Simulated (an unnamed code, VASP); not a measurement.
**Sr: VASP beside the unnamed code**

```
CELL_PARAMETERS angstrom
0.00000 3.10202 3.10202
3.10202 0.00000 3.10202
3.10202 3.10202 0.00000
ATOMIC_POSITIONS crystal
Sr 0.00000 0.00000 0.00000
```

Alike in both runs: task single point; functional PBE0; k mesh 4 × 4 × 4; occupations fermi-dirac, width 0.05 eV; no spin polarisation.

|  | VASP | unnamed code |
| --- | --- | --- |
| version | VASP 6.6.1 | unnamed code |
| potentials or method | VASP PAW PBE potentials, release 64 (Sr_sv) | unnamed-code PAW |
| plane-wave cutoff (eV) | 520 | 420 |
| valence electrons in the cell | 10 | 10 |

|  | VASP | unnamed code | unnamed code less VASP |
| --- | --- | --- | --- |
| gap on the k mesh at the Fermi level (eV) | none | none | - |
| pressure (GPa) | -0.4 | -0.4 | +0.05 |

A gap of «none» marks a metal or a gap that the smearing closes. With one functional, cell and mesh, what is left measures potentials, basis and numerics.

The k mesh is coarse, so the values compare programs but aren't converged.

Time and hardware:

- unnamed code: 12 s of wall time on 1 NVIDIA H100 GPU, with 2 threads of an AMD EPYC 7R13 (Zen 3).

Each time is that of a single run on a host shared with other jobs, which can slow it. A run may also have computed things that aren't shown. The unnamed code was a development build.
